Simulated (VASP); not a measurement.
# Sn2HO2 in VASP: single point with PBE+D3(BJ)

Aim: the single point of Sn2HO2 with PBE+D3(BJ).

Everything below comes from runs of VASP 6.6.1. Logs are shortened: lines on timing, memory, paths and dates and some standing lists are left out, and cuts for length are marked.

**1. The cell of the first run**

The cell holds a slab with vacuum, 5 atoms: a = 3.820 Å, b = 3.820 Å, c = 17.863 Å, α = 90.00°, β = 90.00°, γ = 90.00°.

**2. Single point, PBE+D3(BJ), collinear spin**

The input, INCAR:

```
SYSTEM = Sn2HO2
  PREC = Accurate
  ENCUT = 520
  EDIFF = 1E-7
  ISMEAR = 0
  SIGMA = 0.05
  LREAL = .FALSE.
  LASPH = .TRUE.
  NELM = 150
  ALGO = Normal
  ISIF = 2
  LWAVE = .FALSE.
  LCHARG = .TRUE.
  ISPIN = 2
  MAGMOM = 0 0 0 0 1
  LORBIT = 11
  LDIPOL = .TRUE.
  IDIPOL = 3
  DIPOL = 0.5 0.5 0.316
  GGA = PE
  IVDW = 12
  LELF = .TRUE.
  LVHAR = .TRUE.
  LVACPOTAV = .TRUE.
  NBANDS = 32
```

The input, KPOINTS:

```
Automatic mesh
0
G
  7 7 1
  0 0 0
```

The input, POSCAR:

```
Sn2HO2
1.0
    3.8201633739      0.0000000000      0.0000000000
    0.0000000000      3.8201633739      0.0000000000
    0.0000000000      0.0000000000     17.8630408312
Sn O H
2 2 1
Direct
    0.7500000000      0.2500000000      0.2239260402
    0.2500000000      0.7500000000      0.3562126343
    0.2500000000      0.2500000000      0.2900693373
    0.7500000000      0.7500000000      0.2900693373
    0.5000000000      1.1250000000      0.4175999847
```

Potentials or basis: VASP PAW PBE potentials, release 64 (Sn_d, O, H).

Started as:

```bash
cat potpaw_PBE.64/Sn_d/POTCAR potpaw_PBE.64/O/POTCAR potpaw_PBE.64/H/POTCAR > POTCAR
mpirun -np 1 vasp_std > vasp.out
```

OUTCAR:

```text
SYSTEM = Sn2HO2
   PREC = Accurate
   ENCUT = 520
   EDIFF = 1E-7
   ISMEAR = 0
   LREAL = .FALSE.
   LASPH = .TRUE.
   NELM = 150
   ISIF = 2
   ISPIN = 2
   LORBIT = 11
   GGA = PE
   IVDW = 12
 IVDW          = 12

 ion  position               nearest neighbor table
   1  0.750  0.250  0.224-   3 2.25   4 2.25   4 2.25   3 2.25   2 3.59   2 3.59   2 3.59   2 3.59

   2  0.250  0.750  0.356-   5 2.04   4 2.25   3 2.25   3 2.25   4 2.25   1 3.59   1 3.59   1 3.59
                             1 3.59
   3  0.250  0.250  0.290-   2 2.25   2 2.25   1 2.25   1 2.25
   4  0.750  0.750  0.290-   2 2.25   2 2.25   1 2.25   1 2.25
   5  0.500  0.125  0.418-   2 2.04

  LATTYP: Found a simple tetragonal cell.
 ALAT       =     3.8201633739
 C/A-ratio  =     4.6759887164

  Lattice vectors:

 A1 = (   3.8201633739,   0.0000000000,   0.0000000000)
 A2 = (   0.0000000000,   3.8201633739,   0.0000000000)
 A3 = (   0.0000000000,   0.0000000000,  17.8630408312)

Analysis of symmetry for initial positions (statically):
=====================================================================
 Subroutine PRICEL returns:
 Original cell was already a primitive cell.

 Routine SETGRP: Setting up the symmetry group for a
 simple tetragonal supercell.

 Subroutine GETGRP returns: Found  1 space group operations
 (whereof  1 operations were pure point group operations)
 out of a pool of 16 trial point group operations.

The static configuration has the point symmetry C_1 .

Analysis of symmetry for dynamics (positions and initial velocities):
=====================================================================
 Subroutine PRICEL returns:
 Original cell was already a primitive cell.

 Routine SETGRP: Setting up the symmetry group for a
 simple tetragonal supercell.

 Subroutine GETGRP returns: Found  1 space group operations
 (whereof  1 operations were pure point group operations)
 out of a pool of 16 trial point group operations.

The dynamic configuration has the point symmetry C_1 .

Analysis of structural, dynamic, and magnetic symmetry:
=====================================================================
 Subroutine PRICEL returns:
 Original cell was already a primitive cell.

 Routine SETGRP: Setting up the symmetry group for a
 simple tetragonal supercell.

 Subroutine GETGRP returns: Found  1 space group operations
 (whereof  1 operations were pure point group operations)
 out of a pool of 16 trial point group operations.

The overall configuration has the point symmetry C_1 .

 Subroutine INISYM returns: Found  1 space group operations
 (whereof  1 operations are pure point group operations),
 and found     1 'primitive' translations

----------------------------------------------------------------------------------------

                                     Primitive cell

  volume of cell :     260.6869

  direct lattice vectors                    reciprocal lattice vectors
     3.820163374  0.000000000  0.000000000     0.261768909  0.000000000  0.000000000
     0.000000000  3.820163374  0.000000000     0.000000000  0.261768909  0.000000000
     0.000000000  0.000000000 17.863040831     0.000000000  0.000000000  0.055981510

  length of vectors
     3.820163374  3.820163374 17.863040831     0.261768909  0.261768909  0.055981510

  position of ions in fractional coordinates (direct lattice)
     0.750000000  0.250000000  0.223926040
     0.250000000  0.750000000  0.356212634
     0.250000000  0.250000000  0.290069337
     0.750000000  0.750000000  0.290069337
     0.500000000  0.125000000  0.417599985

  ion indices of the primitive-cell ions
   primitive index   ion index
                 1           1
                 2           2
                 3           3
                 4           4
                 5           5

----------------------------------------------------------------------------------------

 KPOINTS: Automatic mesh

[... 26 lines left out ...]
  0.000000  0.142857  0.000000      2.000000
  0.285714  0.000000  0.000000      2.000000
  0.000000  0.285714  0.000000      2.000000
  0.428571  0.000000  0.000000      2.000000
[... 16 lines left out ...]
  0.285714  0.428571  0.000000      2.000000
  0.428571  0.428571  0.000000      2.000000
   k-points           NKPTS =     25   k-points in BZ     NKDIM =     25   number of bands    NBANDS=     32
   number of dos      NEDOS =    301   number of ions     NIONS =      5
   total plane-waves  NPLWV = 109760
   dimension x,y,z NGX =    28 NGY =   28 NGZ =  140
   dimension x,y,z NGXF=    56 NGYF=   56 NGZF=  280
   ions per type =               2   2   1
   NGX,Y,Z   is equivalent  to a cutoff of  12.19, 12.19, 13.03 a.u.
   NGXF,Y,Z  is equivalent  to a cutoff of  24.37, 24.37, 26.06 a.u.
 SYSTEM =  Sn2HO2
   PREC   = accura    normal or accurate (medium, high low for compatibility)
   ISTART =      0    job   : 0-new  1-cont  2-samecut
   ICHARG =      2    charge: 1-file 2-atom 10-const
   ISPIN  =      2    spin polarized calculation?
   LNONCOLLINEAR =      F non collinear calculations
   LSORBIT =      F    spin-orbit coupling
   LASPH  =      T    aspherical Exc in radial PAW
   ENCUT  =  520.0 eV  38.22 Ry    6.18 a.u.   7.10  7.10 33.21*2*pi/ulx,y,z
   NELM   =    150;   NELMIN=  2; NELMDL= -5     # of ELM steps
   EDIFF  = 0.1E-06   stopping-criterion for ELM
   LREAL  =      F    real-space projection
   EDIFFG = 0.1E-05   stopping-criterion for IOM
   NSW    =      0    number of steps for IOM
   IBRION =     -1    ionic relax: 0-MD 1-quasi-New 2-CG
   NFREE  =      0    steps in history (QN), initial steepest desc. (CG)
   ISIF   =      2    stress and relaxation
   ISYM   =      2    0-nonsym 1-usesym 2-fastsym
   POTIM  = 0.5000    time-step for ionic-motion
   TEBEG  =    0.0;   TEEND  =   0.0 temperature during run
   PSTRESS=    0.0 pullay stress
   NELECT =      41.0000    total number of electrons
   NUPDOWN=      -1.0000    fix difference up-down
   EMIN   =  10.00;   EMAX   =-10.00  energy-range for DOS
   EFERMI =   0.00;   METHOD = LEGACY
   ISMEAR =     0;   SIGMA  =   0.05  broadening in eV -4-tet -1-fermi 0-gaus
   EFERMI_NEDOS =   21; number of points for ismear=-14 and -15
   IALGO  =     38    algorithm
   IMIX   =      4    mixing-type and parameters
     AMIX     =   0.40;   BMIX     =  1.00
     AMIX_MAG =   1.60;   BMIX_MAG =  1.00
  volume/ion in A,a.u.               =      52.14       351.84
  Fermi-wavevector in a.u.,A,eV,Ry     =   0.883683  1.669918 10.624723  0.780895
  Thomas-Fermi vector in A             =   2.004482
   LORBIT       =     11    0 simple, 1 ext, 2 COOP (PROOUT), +10 PAW based schemes
   GGA     = PE    functional components
   LHFCALC =     F    Hartree Fock is set to
   AEXX    =    0.0000 exact exchange contribution
   IVDW    =    12    specifies the selected vdW correction
   LEPSILON=     F    determine dielectric tensor
   LRPA    =     F    only Hartree local field effects (RPA)
 spin polarized calculation
 Gauss-broadening in eV      SIGMA  =   0.05
  energy-cutoff  :      520.00
  volume of cell :      260.69
 maximum number of plane-waves:      7046
   NGX = 15   NGY = 15   NGZ = 67

 dipolmoment           0.000000      0.000000     -0.014865 electrons x Angstroem

 number of electron      40.9999985 magnetization       0.1039627

 dipolmoment           0.000000      0.000000      0.067201 electrons x Angstroem

 Free energy of the ion-electron system (eV)
  ---------------------------------------------------
  ext. energy  EPLUGINS =         0.00000000
  ---------------------------------------------------
  free energy    TOTEN  =       -24.31984714 eV

  energy without entropy =      -24.31730149  energy(sigma->0) =      -24.31857431

 E-fermi :  -1.3325     XC(G=0):  -3.6812

 val. band max:       -1.3377714522   @ k =   0.0000   0.2857   0.0000
 cond. band min:      -1.3013970663   @ k =  -0.4286   0.1429   0.0000
 fundamental gap:      0.0363743859
 Fermi energy:        -1.3324501576

 spin component 1

 k-point     1 :       0.0000    0.0000    0.0000
  band No.  band energies     occupation
      1     -23.2362      1.00000
      2     -22.9565      1.00000
      3     -22.9361      1.00000
      4     -22.8862      1.00000
      5     -22.8580      1.00000
      6     -22.8435      1.00000
[... 829 lines left out ...]
     31       7.1289      0.00000
     32       7.3076      0.00000

 [... further k-points ...]

 spin component 2

 k-point     1 :       0.0000    0.0000    0.0000
  band No.  band energies     occupation
      1     -23.2301      1.00000
      2     -22.9484      1.00000
      3     -22.9279      1.00000
      4     -22.8795      1.00000
      5     -22.8511      1.00000
      6     -22.8403      1.00000
[... 829 lines left out ...]
     31       7.1341      0.00000
     32       7.2995      0.00000

 [... further k-points ...]

------------------------ aborting loop because EDIFF is reached ----------------------------------------

 Edisp (eV)   -0.62010

 E8    (eV) :    -0.2705

  FORCE on cell =-STRESS in cart. coord.  units (eV):
  Direction    XX          YY          ZZ          XY          YZ          ZX
  --------------------------------------------------------------------------------------
  -------------------------------------------------------------------------------------
  Total      -1.46684    -1.90316     0.52812    -0.40428     0.08096    -0.07106
  in kB      -9.01520   -11.69676     3.24581    -2.48470     0.49757    -0.43675
  external pressure =       -5.82 kB  Pullay stress =        0.00 kB

 VOLUME and BASIS-vectors are now :
 -----------------------------------------------------------------------------
  energy-cutoff  :      520.00
  volume of cell :      260.69
      direct lattice vectors                 reciprocal lattice vectors
     3.820163374  0.000000000  0.000000000     0.261768909  0.000000000  0.000000000
     0.000000000  3.820163374  0.000000000     0.000000000  0.261768909  0.000000000
     0.000000000  0.000000000 17.863040831     0.000000000  0.000000000  0.055981510

 POSITION                                       TOTAL-FORCE (eV/Angst)
 -----------------------------------------------------------------------------------
      2.86512      0.95504      4.00000         0.027600     -0.025634      0.076447
      0.95504      2.86512      6.36304         0.653757      0.174805      0.605732
      0.95504      0.95504      5.18152        -0.325359     -0.051061     -0.711711
      2.86512      2.86512      5.18152        -0.000102     -0.029604      0.036778
      1.91008      0.47752      7.45961        -0.355895     -0.068505     -0.007246
 -----------------------------------------------------------------------------------
    total drift:                                0.000003      0.000001      0.001304

  FREE ENERGIE OF THE ION-ELECTRON SYSTEM (eV)
  ---------------------------------------------------
  free  energy   TOTEN  =       -24.9399474522 eV

  energy  without entropy=      -24.9374017999  energy(sigma->0) =      -24.93867463

 vacuum level on the upper side and lower side of the slab         3.590         2.757

 total charge

# of ion       s       p       d       tot
------------------------------------------
    1        1.277   0.768  10.054  12.099
    2        1.162   0.803  10.083  12.048
    3        1.578   3.424   0.000   5.002
    4        1.578   3.415   0.000   4.994
    5        0.454   0.004   0.000   0.458
--------------------------------------------------
tot          6.048   8.415  20.137  34.601

 magnetization (x)

# of ion       s       p       d       tot
------------------------------------------
    1        0.000  -0.000   0.000   0.000
    2        0.016   0.006   0.002   0.025
    3        0.000   0.008   0.000   0.008
    4        0.000   0.009   0.000   0.010
    5        0.018   0.000   0.000   0.018
--------------------------------------------------
tot          0.035   0.023   0.002   0.060
```

It took 21 min on 1 thread of Intel Xeon 8259CL, shared host; peak memory 0.59 GiB.

What came out:

- Free energy: -24.9399 eV
- Largest force: 0.908 eV/Å
- Net moment: 0.10 μB per cell
- Site moments: Sn +0.00, +0.03; O +0.01; H +0.02 μB
- Valence electrons inside the program's atomic spheres: Sn 12.10, 12.05; O 5.00, 4.99; H 0.46
- Dispersion energy per atom: -0.124 eV

Forces on the atoms (eV/Å):
```
Sn   0.028 -0.026  0.076
Sn   0.654  0.175  0.606
O   -0.325 -0.051 -0.712
O    0.000 -0.030  0.037
H   -0.356 -0.069 -0.007
```

Caveat: spin-orbit coupling is left out, which moves the levels of the heavy elements.
